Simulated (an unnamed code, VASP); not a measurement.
**One calculation of Ta2N, two programs**

Contents of INCAR:

```
PREC = Accurate ; ENCUT = 700
EDIFF = 1E-6 ; ISMEAR = 0
SIGMA = 0.15 ; LREAL = False
LASPH = True ; NELM = 120
ALGO = Normal ; ISIF = 2
LWAVE = False ; LCHARG = False
NBANDS = 22 ; GGA_COMPAT = False
```

KPOINTS

```
Automatic mesh
0
Gamma
  18 18 10
```

POSCAR

```
Ta2N
1.0
    3.1164360754      0.0000000000      0.0000000000
   -1.5582180377      2.6989128106      0.0000000000
    0.0000000000      0.0000000000      4.7441506376
Ta N
2 1
Direct
    0.6666666667      0.3333333333      0.7466885012
    0.3333333333      0.6666666667      0.2533114988
    0.0000000000      0.0000000000      0.0000000000
```

Input for the unnamed code:

```yaml
crystal:
  lattice:
    - [3.1164360754, 0.0, 0.0]
    - [-1.5582180377, 2.6989128106, 0.0]
    - [0.0, 0.0, 4.7441506376]
  atoms:
    - { symbol: Ta, position: [0.6666666667, 0.3333333333, 0.7466885012] }
    - { symbol: Ta, position: [0.3333333333, 0.6666666667, 0.2533114988] }
    - { symbol: "N", position: [0.0, 0.0, 0.0] }
basis:
  ecutwfc: 520.0
kpoints:
  mp_grid: { grid: [18, 18, 10] }
hamiltonian:
  xc: lda
  pseudopotentials: { kind: paw, paw: { folder: soft_1 } }
scf:
  occupations: { method: gaussian, width: 0.15 }
output:
  forces: true
  stress: true
  eigenvalues: true
```

Alike in both runs: task single point; functional LDA; k mesh 18 × 18 × 10; occupations gaussian, width 0.15 eV; no spin polarisation.

|  | VASP | unnamed code |
| --- | --- | --- |
| version | VASP 6.6.1 | unnamed code |
| potentials or method | VASP PAW LDA potentials, release 64 (Ta_sv_GW, N) | scalar-relativistic, plane waves, PAW |
| plane-wave cutoff (eV) | 700 | 520 |
| valence electrons in the cell | 31 | 31 |

The unnamed code gave:

- gap on the k mesh at the Fermi level (eV): none
- pressure (GPa): -7.7
- traceless stress, the component that is largest in VASP (GPa): 3.95
- rms of the force components (eV/Å): 0.169

Problem. What did VASP give for the same quantities?

Solution. gap on the k mesh at the Fermi level (eV): none; pressure (GPa): -6.9; traceless stress, the component that is largest in VASP (GPa): 3.84; rms of the force components (eV/Å): 0.153.

The unnamed code warns that its potentials were made for another functional, while VASP's fit it. LDA's correlation is that of Perdew and Zunger in VASP and of Perdew and Wang (1992) in the unnamed code. Atom by atom the forces differ by 0.016 eV/Å (rms over components). A gap of «none» marks a metal or a gap that the smearing closes.

Spin-orbit coupling is off throughout.

Time and hardware:

- unnamed code: 19 s of wall time on 2 threads of an Arm Neoverse N1, started by `dft run input.yaml --threads 2 --pin off --max-ram 4096MiB --backend cpu --events-out ev --progress --plain --runs-dir out`.

Each time is that of a single run on a host shared with other jobs, which can slow it. A time includes anything else that the run computed. The unnamed code was a development build. These times show the scale of the cost.
